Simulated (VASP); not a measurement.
Cr, 1 atom in the cell. The structure is cubic, space group Im-3m (No. 229). Conventional cell: a = 2.800 Å, b = 2.800 Å, c = 2.800 Å, α = 90.00°, β = 90.00°, γ = 90.00°. Cr (site symmetry m-3m) has 14 Cr at 2.42 to 2.80 Å within 3.2 Å. 

| Property | Result |
| --- | --- |
| Program | VASP 6.6.1 |
| Task | single point |
| Functional | LDA |
| Potentials or basis | VASP PAW LDA potentials, release 64 (Cr_pv) |
| Cutoff | 500 eV |
| k mesh | 8 × 8 × 8 |
| Occupations | gaussian, width 0.1 eV |
| Spin | no spin polarisation |
| Dipole correction | no |
| Further INCAR settings | ALGO = Normal; EDIFF = 1e-06; NBANDS = 12 |

Potentials or basis: VASP PAW LDA potentials, release 64 (Cr_pv).

Command:

```sh
$ cat potpaw_LDA.64/Cr_pv/POTCAR > POTCAR
$ mpirun -np 1 vasp_std > vasp.out
```

Hardware: 1 thread of Intel Xeon 8481C, with other jobs on the host.

Question: Estimate the wall time of this run.

Answer: It took 6.8 s on 1 thread of Intel Xeon 8481C, with other jobs on the host, peak memory 0.11 GiB. Counts: scf iterations 11, k points 29.
